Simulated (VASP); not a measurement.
The system is CoO.

```
CELL_PARAMETERS angstrom
0.00000 2.24997 2.24997
2.24997 0.00000 2.24997
2.24997 2.24997 0.00000
ATOMIC_POSITIONS crystal
Co 0.00000 0.00000 0.00000
O 0.25000 0.25000 0.25000
```

```yaml
Program: VASP 6.6.1
Task: relaxation of cell and atoms
Functional: PBE
Potentials_or_basis: VASP PAW PBE potentials, release 64 (Co, O)
Cutoff: 600 eV
k_mesh: 16 × 16 × 16
Occupations: gaussian, width 0.1 eV
Spin: no spin polarisation
```

At the start: pressure -14.1 GPa; volume 11.39 Å³/atom.

**Question.** How do energy, volume and symmetry change on relaxing?

**Answer.** Over 3 steps the energy falls by 49.4 meV/atom and the volume is 10.37 Å³/atom (-8.9 %); space group F-43m (No. 216, to 0.05 Å).

Step by step:
```
step  energy change (eV)  largest force (eV/Å)  pressure (GPa)  volume (Å³)
   1              0.0000                0.0000          -14.10        22.78
   2             -0.0597                0.0000           11.89        19.63
   3             -0.0988                0.0000           -0.05        20.75
```

Final structure:
```
CELL_PARAMETERS angstrom
0.00000 2.18093 2.18093
2.18093 0.00000 2.18093
2.18093 2.18093 0.00000
ATOMIC_POSITIONS crystal
Co 0.00000 0.00000 0.00000
O 0.25000 0.25000 0.25000
```

Caveat: an odd number of electrons without spin polarisation forces a metal; a magnetic or distorted state may lie lower; the run has no spin polarisation.

The PBE cell relaxation behind this (2 atoms in its input) needed 54 s of wall time on one MPI rank of Intel Xeon 6975P-C (Granite Rapids). The command was `mpirun -np 1 vasp_std > vasp.out`. The host was shared, so the time is rough.
